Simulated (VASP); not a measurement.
# NbH8 (P6/mmm) in VASP: single point with PBE

Aim: the single point of NbH8 with PBE.

Everything below comes from runs of VASP 6.6.1. Logs are shortened: lines on timing, memory, paths and dates and some standing lists are left out, and cuts for length are marked.

## 1. The cell of the first run

It takes space group P6/mmm (No. 191, hexagonal). Conventional cell: a = 4.020 Å, b = 4.020 Å, c = 5.766 Å, α = 90.00°, β = 90.00°, γ = 120.00°. Within 2.5 Å of Nb (site symmetry 6/mmm) lie 14 H at 1.91 to 2.32 Å. Within 1.6 Å of H (site symmetry -6m2) lie 3 H at 1.16 Å. H (site symmetry mmm) has 2 H at 1.16 Å within 1.6 Å. H (site symmetry 6/mmm) has 2 H at 0.97 Å within 1.3 Å. H (site symmetry 6mm) has 1 H at 0.97 Å within 1.3 Å.

The cell was generated, and may not be a known phase.

## 2. Single point, PBE, collinear spin

File INCAR:

```
PREC     = Accurate       # precision mode
ENCUT    = 500            # plane-wave cutoff, eV
EDIFF    = 1E-6           # SCF threshold, eV
ISMEAR   = 0              # smearing method
SIGMA    = 0.1            # smearing width, eV
LREAL    = False          # projectors in reciprocal space
LASPH    = True           # aspherical terms in the spheres
NELM     = 200            # most SCF steps
ALGO     = Normal         # electronic algorithm
ISIF     = 2              # what is computed and relaxed
LWAVE    = False          # write WAVECAR
LCHARG   = False          # write CHGCAR
ISPIN    = 2              # spin polarisation
MAGMOM   = 1 0 0 0 0 0 0 0 0 # initial moments
LORBIT   = 11             # projections on sites
LMAXMIX  = 4              # l up to which the mixer works
GGA      = PE             # functional
NBANDS   = 24             # bands
GGA_COMPAT= False
```

File KPOINTS:

```
regular mesh
0
Gamma
  6 6 4
```

File POSCAR:

```
NbH8
1.0
    4.0202937563      0.0000000000      0.0000000000
   -2.0101468782      3.4816765237      0.0000000000
    0.0000000000      0.0000000000      5.7656088029
Nb H
1 8
Direct
    0.0000000000      0.0000000000      0.0000000000
    0.3333333333      0.6666666667      0.0000000000
    0.6666666667      0.3333333333      0.0000000000
    0.5000000000      0.0000000000      0.0000000000
    0.0000000000      0.5000000000      0.0000000000
    0.5000000000      0.5000000000      0.0000000000
    0.0000000000      0.0000000000      0.5000000000
    0.0000000000      0.0000000000      0.6689544349
    0.0000000000      0.0000000000      0.3310455651
```

Potentials or basis: VASP PAW PBE potentials, release 64 (Nb_sv, H).

Command:

```bash
$ cat potpaw_PBE.64/Nb_sv/POTCAR potpaw_PBE.64/H/POTCAR > POTCAR
$ mpirun -np 1 vasp_std > vasp.out
```

OUTCAR:

```text
PREC = Accurate
   ENCUT = 500
   EDIFF = 1E-6
   ISMEAR = 0
   LREAL = False
   LASPH = True
   NELM = 200
   ISIF = 2
   ISPIN = 2
   LORBIT = 11
   GGA = PE

 ion  position               nearest neighbor table
   1  0.000  0.000  0.000-   8 1.91   9 1.91
   2  0.333  0.667  0.000-
   3  0.667  0.333  0.000-
   4  0.500  0.000  0.000-
   5  0.000  0.500  0.000-
   6  0.500  0.500  0.000-
   7  0.000  0.000  0.500-
   8  0.000  0.000  0.669-   1 1.91
   9  0.000  0.000  0.331-   1 1.91

  LATTYP: Found a hexagonal cell.
 ALAT       =     4.0202937563
 C/A-ratio  =     1.4341262486

  Lattice vectors:

 A1 = (   4.0202937563,   0.0000000000,   0.0000000000)
 A2 = (  -2.0101468782,   3.4816765237,   0.0000000000)
 A3 = (   0.0000000000,   0.0000000000,   5.7656088029)

Analysis of symmetry for initial positions (statically):
=====================================================================
 Subroutine PRICEL returns:
 Original cell was already a primitive cell.

 Routine SETGRP: Setting up the symmetry group for a
 hexagonal supercell.

 Subroutine GETGRP returns: Found 24 space group operations
 (whereof 24 operations were pure point group operations)
 out of a pool of 24 trial point group operations.

The static configuration has the point symmetry D_6h.

Analysis of symmetry for dynamics (positions and initial velocities):
=====================================================================
 Subroutine PRICEL returns:
 Original cell was already a primitive cell.

 Routine SETGRP: Setting up the symmetry group for a
 hexagonal supercell.

 Subroutine GETGRP returns: Found 24 space group operations
 (whereof 24 operations were pure point group operations)
 out of a pool of 24 trial point group operations.

The dynamic configuration has the point symmetry D_6h.

Analysis of structural, dynamic, and magnetic symmetry:
=====================================================================
 Subroutine PRICEL returns:
 Original cell was already a primitive cell.

 Routine SETGRP: Setting up the symmetry group for a
 hexagonal supercell.

 Subroutine GETGRP returns: Found 24 space group operations
 (whereof 24 operations were pure point group operations)
 out of a pool of 24 trial point group operations.

The overall configuration has the point symmetry D_6h.

 Subroutine INISYM returns: Found 24 space group operations
 (whereof 24 operations are pure point group operations),
 and found     1 'primitive' translations

----------------------------------------------------------------------------------------

                                     Primitive cell

  volume of cell :      80.7033

  direct lattice vectors                    reciprocal lattice vectors
     4.020293756  0.000000000  0.000000000     0.248738043  0.143608976  0.000000000
    -2.010146878  3.481676524  0.000000000     0.000000000  0.287217952  0.000000000
     0.000000000  0.000000000  5.765608803     0.000000000  0.000000000  0.173442222

  length of vectors
     4.020293756  4.020293756  5.765608803     0.287217952  0.287217952  0.173442222

  position of ions in fractional coordinates (direct lattice)
     0.000000000  0.000000000  0.000000000
     0.333333333  0.666666667  0.000000000
     0.666666667  0.333333333  0.000000000
     0.500000000  0.000000000  0.000000000
     0.000000000  0.500000000  0.000000000
     0.500000000  0.500000000  0.000000000
     0.000000000  0.000000000  0.500000000
     0.000000000  0.000000000  0.668954435
     0.000000000  0.000000000  0.331045565

  ion indices of the primitive-cell ions
   primitive index   ion index
                 1           1
                 2           2
                 3           3
                 4           4
                 5           5
                 6           6
                 7           7
                 8           8
                 9           9

----------------------------------------------------------------------------------------

 KPOINTS: regular mesh

Automatic generation of k-mesh.
 Grid dimensions read from file:
 generate k-points for:    6    6    4

 Generating k-lattice:

  Cartesian coordinates                     Fractional coordinates (reciprocal lattice)
     0.041456340  0.023934829  0.000000000     0.166666667  0.000000000  0.000000000
     0.000000000  0.047869659  0.000000000     0.000000000  0.166666667  0.000000000
     0.000000000  0.000000000  0.043360555     0.000000000  0.000000000  0.250000000

  Length of vectors
     0.047869659  0.047869659  0.043360555

  Shift w.r.t. Gamma in fractional coordinates (k-lattice)
     0.000000000  0.000000000  0.000000000

 Subroutine IBZKPT returns following result:
 ===========================================

 Found     21 irreducible k-points:

 Following reciprocal coordinates:
            Coordinates               Weight
  0.000000  0.000000  0.000000      1.000000
  0.166667 -0.000000  0.000000      6.000000
  0.333333 -0.000000  0.000000      6.000000
  0.500000 -0.000000  0.000000      3.000000
  0.166667  0.166667  0.000000      6.000000
  0.333333  0.166667  0.000000     12.000000
[... 13 lines left out ...]
  0.333333  0.166667  0.500000     12.000000
  0.333333  0.333333  0.500000      2.000000
   k-points           NKPTS =     21   k-points in BZ     NKDIM =     21   number of bands    NBANDS=     24
   number of dos      NEDOS =    301   number of ions     NIONS =      9
   total plane-waves  NPLWV =  37800
   dimension x,y,z NGX =    30 NGY =   30 NGZ =   42
   dimension x,y,z NGXF=    60 NGYF=   60 NGZF=   84
   ions per type =               1   8
   NGX,Y,Z   is equivalent  to a cutoff of  12.41, 12.41, 12.11 a.u.
   NGXF,Y,Z  is equivalent  to a cutoff of  24.81, 24.81, 24.22 a.u.
 SYSTEM =  unknown system
   PREC   = accura    normal or accurate (medium, high low for compatibility)
   ISTART =      0    job   : 0-new  1-cont  2-samecut
   ICHARG =      2    charge: 1-file 2-atom 10-const
   ISPIN  =      2    spin polarized calculation?
   LNONCOLLINEAR =      F non collinear calculations
   LSORBIT =      F    spin-orbit coupling
   LASPH  =      T    aspherical Exc in radial PAW
   ENCUT  =  500.0 eV  36.75 Ry    6.06 a.u.   7.33  7.33 10.51*2*pi/ulx,y,z
   NELM   =    200;   NELMIN=  2; NELMDL= -5     # of ELM steps
   EDIFF  = 0.1E-05   stopping-criterion for ELM
   LREAL  =      F    real-space projection
   EDIFFG = 0.1E-04   stopping-criterion for IOM
   NSW    =      0    number of steps for IOM
   IBRION =     -1    ionic relax: 0-MD 1-quasi-New 2-CG
   NFREE  =      0    steps in history (QN), initial steepest desc. (CG)
   ISIF   =      2    stress and relaxation
   ISYM   =      2    0-nonsym 1-usesym 2-fastsym
   POTIM  = 0.5000    time-step for ionic-motion
   TEBEG  =    0.0;   TEEND  =   0.0 temperature during run
   PSTRESS=    0.0 pullay stress
   NELECT =      21.0000    total number of electrons
   NUPDOWN=      -1.0000    fix difference up-down
   EMIN   =  10.00;   EMAX   =-10.00  energy-range for DOS
   EFERMI =   0.00;   METHOD = LEGACY
   ISMEAR =     0;   SIGMA  =   0.10  broadening in eV -4-tet -1-fermi 0-gaus
   EFERMI_NEDOS =   21; number of points for ismear=-14 and -15
   IALGO  =     38    algorithm
   IMIX   =      4    mixing-type and parameters
     AMIX     =   0.40;   BMIX     =  1.00
     AMIX_MAG =   1.60;   BMIX_MAG =  1.00
  volume/ion in A,a.u.               =       8.97        60.51
  Fermi-wavevector in a.u.,A,eV,Ry     =   1.045163  1.975072 14.862545  1.092366
  Thomas-Fermi vector in A             =   2.179947
   LORBIT       =     11    0 simple, 1 ext, 2 COOP (PROOUT), +10 PAW based schemes
   GGA     = PE    functional components
   LHFCALC =     F    Hartree Fock is set to
   AEXX    =    0.0000 exact exchange contribution
   IVDW    =     0    specifies the selected vdW correction
   LEPSILON=     F    determine dielectric tensor
   LRPA    =     F    only Hartree local field effects (RPA)
 spin polarized calculation
 Gauss-broadening in eV      SIGMA  =   0.10
  energy-cutoff  :      500.00
  volume of cell :       80.70
 maximum number of plane-waves:      2079
 NGX is ok and might be reduce to    30

 number of electron      20.9999995 magnetization      -0.0079663

 number of electron      20.9999995 magnetization       0.0129299

 Free energy of the ion-electron system (eV)
  ---------------------------------------------------
  ext. energy  EPLUGINS =         0.00000000
  ---------------------------------------------------
  free energy    TOTEN  =       -31.60842704 eV

  energy without entropy =      -31.58748030  energy(sigma->0) =      -31.59795367

 E-fermi :   1.3456     XC(G=0):  -7.7366

 val. band max:        1.3085357281   @ k =   0.3333   0.1667   0.5000
 cond. band min:       1.3485827904   @ k =   0.1667  -0.0000   0.5000
 fundamental gap:      0.0400470623
 Fermi energy:         1.3456285956

 spin component 1

 k-point     1 :       0.0000    0.0000    0.0000
  band No.  band energies     occupation
      1     -54.2404      1.00000
      2     -30.5206      1.00000
      3     -30.5206      1.00000
      4     -29.9431      1.00000
      5     -11.4306      1.00000
      6      -6.5140      1.00000
[... 14 lines left out ...]
     21      13.4282      0.00000
     22      13.4282      0.00000
[... 476 lines left out ...]
 k-point    21 :       0.3333    0.3333    0.5000
  band No.  band energies     occupation
      1     -54.2356      1.00000
      2     -30.5896      1.00000
      3     -30.5896      1.00000
      4     -29.9379      1.00000
      5      -8.4077      1.00000
      6      -8.4077      1.00000
[... 14 lines left out ...]
     21      10.3646      0.00000
     22      11.1195      0.00000
 Fermi energy:         1.3456285956

 spin component 2

 k-point     1 :       0.0000    0.0000    0.0000
  band No.  band energies     occupation
      1     -54.2049      1.00000
      2     -30.3837      1.00000
      3     -30.3837      1.00000
      4     -30.1006      1.00000
      5     -11.3763      1.00000
      6      -6.5204      1.00000
[... 14 lines left out ...]
     21      13.4608      0.00000
     22      13.4608      0.00000
[... 476 lines left out ...]
 k-point    21 :       0.3333    0.3333    0.5000
  band No.  band energies     occupation
      1     -54.2002      1.00000
      2     -30.4521      1.00000
      3     -30.4521      1.00000
      4     -30.0954      1.00000
      5      -8.3655      1.00000
      6      -8.3655      1.00000
[... 14 lines left out ...]
     21      10.3016      0.00000
     22      11.0874      0.00000
 [bands above 22 left out]

------------------------ aborting loop because EDIFF is reached ----------------------------------------

  FORCE on cell =-STRESS in cart. coord.  units (eV):
  Direction    XX          YY          ZZ          XY          YZ          ZX
  --------------------------------------------------------------------------------------
  -------------------------------------------------------------------------------------
  Total       -0.0526543     -0.0526543     -0.0583998      0.0000000     -0.0000000      0.0000000
  in kB       -1.0453291     -1.0453291     -1.1593930      0.0000000     -0.0000000      0.0000000
  external PRESSURE =      -1.0833504 kB  Pullay stress =       0.0000000 kB

 VOLUME and BASIS-vectors are now :
 -----------------------------------------------------------------------------
  energy-cutoff  :      500.00
  volume of cell :       80.70
      direct lattice vectors                 reciprocal lattice vectors
     4.020293756  0.000000000  0.000000000     0.248738043  0.143608976  0.000000000
    -2.010146878  3.481676524  0.000000000     0.000000000  0.287217952  0.000000000
     0.000000000  0.000000000  5.765608803     0.000000000  0.000000000  0.173442222

 POSITION                                       TOTAL-FORCE (eV/Angst)
 -----------------------------------------------------------------------------------
      0.00000      0.00000      0.00000        -0.000000      0.000000      0.000000
     -0.00000      2.32112      0.00000         0.000000      0.000000      0.000000
      2.01015      1.16056      0.00000        -0.000000      0.000000      0.000000
      2.01015      0.00000      0.00000        -0.000000      0.000000      0.000000
     -1.00507      1.74084      0.00000        -0.000000      0.000000      0.000000
      1.00507      1.74084      0.00000        -0.000000      0.000000      0.000000
      0.00000      0.00000      2.88280        -0.000000      0.000000      0.000000
      0.00000      0.00000      3.85693        -0.000000      0.000000      0.006504
      0.00000      0.00000      1.90868        -0.000000     -0.000000     -0.006504
 -----------------------------------------------------------------------------------
    total drift:                                0.000000     -0.000000      0.000000

  FREE ENERGIE OF THE ION-ELECTRON SYSTEM (eV)
  ---------------------------------------------------
  free  energy   TOTEN  =       -31.6084270435 eV

  energy  without entropy=      -31.5874803046  energy(sigma->0) =      -31.59795367

 total charge

# of ion       s       p       d       tot
------------------------------------------
    1        2.135   5.977   2.498  10.610
    2        0.466   0.041   0.000   0.507
    3        0.466   0.041   0.000   0.507
    4        0.552   0.026   0.000   0.578
    5        0.552   0.026   0.000   0.578
    6        0.552   0.026   0.000   0.578
    7        0.485   0.036   0.000   0.521
    8        0.578   0.013   0.000   0.591
    9        0.578   0.013   0.000   0.591
--------------------------------------------------
tot          6.362   6.200   2.498  15.060

 magnetization (x)

# of ion       s       p       d       tot
------------------------------------------
    1        0.012  -0.000   0.031   0.042
    2       -0.000   0.001   0.000   0.001
    3       -0.000   0.001   0.000   0.001
    4       -0.002   0.003   0.000   0.000
    5       -0.002   0.003   0.000   0.000
    6       -0.002   0.003   0.000   0.000
    7        0.001   0.000   0.000   0.001
    8        0.001  -0.000   0.000   0.000
    9        0.001  -0.000   0.000   0.000
--------------------------------------------------
tot          0.007   0.009   0.031   0.046
```

Run time: 3.8 min. Hardware: 1 thread of Intel Xeon 8481C, shared host; peak memory 0.24 GiB.

What came out:

| Quantity | Value |
| --- | --- |
| Free energy | -31.6084 eV |
| Pressure | -0.1 GPa |
| Largest force | 0.007 eV/Å |
| Net moment | 0.01 μB per cell |
| Site moments | Nb +0.04; H +0.00 μB |
| Valence electrons inside the program's atomic spheres | Nb 10.61; H 0.51, 0.58, 0.52, 0.59 (each value once) |

Forces in eV/Å, atoms in the order of the input:
```
Nb   0.000  0.000  0.000
H    0.000  0.000  0.000
H    0.000  0.000  0.000
H    0.000  0.000  0.000
H    0.000  0.000  0.000
H    0.000  0.000  0.000
H    0.000  0.000  0.000
H    0.000  0.000  0.007
H    0.000  0.000 -0.007
```
